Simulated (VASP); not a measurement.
# PtSe2: single point with PBE

The system is PtSe2.

```xyz
3
Lattice="3.7730 0.0000 0.0000 -1.8865 3.2675 0.0000 0.0000 0.0000 5.1286" Properties=species:S:1:pos:R:3 pbc="T T T"
Pt    0.0000    0.0000    0.0000
Se    0.0000    2.1783    1.2822
Se    1.8865    1.0892    3.8465
```

```json
{
  "Program": "VASP 6.6.1",
  "Task": "single point",
  "Functional": "PBE",
  "Potentials or basis": "VASP PAW PBE potentials, release 64 (Pt, Se)",
  "Cutoff": "500 eV",
  "k mesh": "9 × 9 × 6",
  "Occupations": "gaussian, width 0.05 eV",
  "Spin": "no spin polarisation"
}
```

```
Pressure               : 2.1 GPa
Largest force          : 0.112 eV/Å
Band gap on the k mesh : zero (bands 11 and 12 overlap by 0.37 eV)
```

Forces on the atoms (eV/Å):
```
Pt   0.000  0.000  0.000
Se   0.000  0.000  0.112
Se   0.000  0.000 -0.112
```

Stress tensor (GPa, compression positive):
```
2.09 0.00 0.00
0.00 2.09 0.00
0.00 0.00 2.00
```

Levels at points of the mesh, in eV from the Fermi level:
| k point | band 7 | band 8 | band 9 | band 10 | band 11 | band 12 | band 13 | band 14 | band 15 | band 16 |
| --- | --- | --- | --- | --- | --- | --- | --- | --- | --- | --- |
| (0.00, 0.00, 0.00) | -3.86 | -2.52 | -1.07 | -1.07 | 0.34 | 1.35 | 1.35 | 3.66 | 3.89 | 7.24 |
| (0.00, 0.00, 0.50) | -3.88 | -2.85 | -1.78 | -1.48 | -1.48 | 2.13 | 2.13 | 4.78 | 6.02 | 6.72 |

It took 48 s on 1 thread of Intel Xeon 8481C, with other jobs on the host, peak memory 0.22 GiB.

Caveat: spin-orbit coupling is left out, which moves the levels of the heavy elements.
